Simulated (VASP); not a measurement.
Write the native input for VASP 6.6.1 that does the following.

- Task: single point
- Functional: LDA
- Potentials or basis: VASP PAW LDA potentials, release 64 (Fe_sv)
- Cutoff: 600 eV
- k mesh: 13 × 13 × 13
- Occupations: fermi-dirac, width 0.1 eV
- Spin: no spin polarisation
- Dipole correction: no
- Further INCAR settings: ALGO = Normal; EDIFF = 1e-06; NBANDS = 23

The structure of Fe lies in POSCAR:

```
Fe
1.0
    0.0000000000      2.3459480511      2.3459480511
    2.3459480511      0.0000000000      2.3459480511
    2.3459480511      2.3459480511      0.0000000000
Fe
2
Direct
    0.1250000000      0.1250000000      0.1250000000
    0.8750000000      0.8750000000      0.8750000000
```

This isn't the form of Fe at room conditions, which is bcc.

One way to write it, as run:

INCAR

```
SYSTEM = Fe
  PREC = Accurate
  ENCUT = 600
  EDIFF = 1E-6
  ISMEAR = -1
  SIGMA = 0.1
  LREAL = .False.
  LASPH = .True.
  NELM = 120
  ALGO = Normal
  ISIF = 2
  LWAVE = .False.
  LCHARG = .False.
  GGA = CA
  NBANDS = 23
  GGA_COMPAT = .False.
```

KPOINTS

```
Automatic mesh
0
Gamma
  13 13 13
  0 0 0
```

Potentials or basis: VASP PAW LDA potentials, release 64 (Fe_sv).

Launch:

```sh
$ cat potpaw_LDA.64/Fe_sv/POTCAR > POTCAR
$ mpirun -np 1 vasp_std > vasp.out
```

Results of the run:

- Pressure: 5.8 GPa
- Band gap on the k mesh: zero (bands 16 and 17 overlap by 0.92 eV)

Caveat: the cell stands under pressure; the run has no spin polarisation.

Run time: 45 s on 1 thread of AMD EPYC 7R13 Processor (Zen 3), on a shared host, peak memory 0.14 GiB.
